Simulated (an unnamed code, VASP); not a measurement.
**Ti3Ge2 in VASP and in the unnamed code**

```
Ti Ge
1.0
     4.66863    0.00000    0.00000
     0.00000    4.66863    0.00000
     0.00000    0.00000    4.66863
Ti Ge
3 2
Direct
  0.50000 0.00000 0.00000
  0.00000 0.50000 0.00000
  0.00000 0.00000 0.50000
  0.00000 0.00000 0.00000
  0.50000 0.50000 0.50000
```

Alike in both runs: functional PBE; k mesh 8 × 8 × 8; occupations gaussian, width 0.1 eV; no spin polarisation.

The unnamed code relaxed the structure, and its values are those at the end. VASP's run is a single point on that final structure, the one shown.

|  | VASP | unnamed code |
| --- | --- | --- |
| version | VASP 6.6.1 | unnamed code |
| potentials or method | VASP PAW PBE potentials, release 64 (Ti_sv, Ge_d) | scalar-relativistic, plane waves, PAW |
| plane-wave cutoff (eV) | 620 | 420 |
| valence electrons in the cell | 64 | 64 |

```csv
,VASP,unnamed code,unnamed code less VASP
gap on the k mesh at the Fermi level (eV),none,none,-
pressure (GPa),0.2,0.0,-0.11
```

A gap of «none» marks a metal or a gap that the smearing closes. The functional is the same, so the differences come from potentials, cutoffs and numerics.

Run times:

- unnamed code: 54 s of wall time on 1 thread of an AMD EPYC (Zen 3), started by `dft run input.yaml --threads 1 --pin off --max-ram 2560MiB --backend cpu --events-out ev --progress --plain --runs-dir out`.

Each time is that of a single run on a shared host, so it is rough. The unnamed code's time covers its whole relaxation, of 3 steps. The unnamed code was a development build.
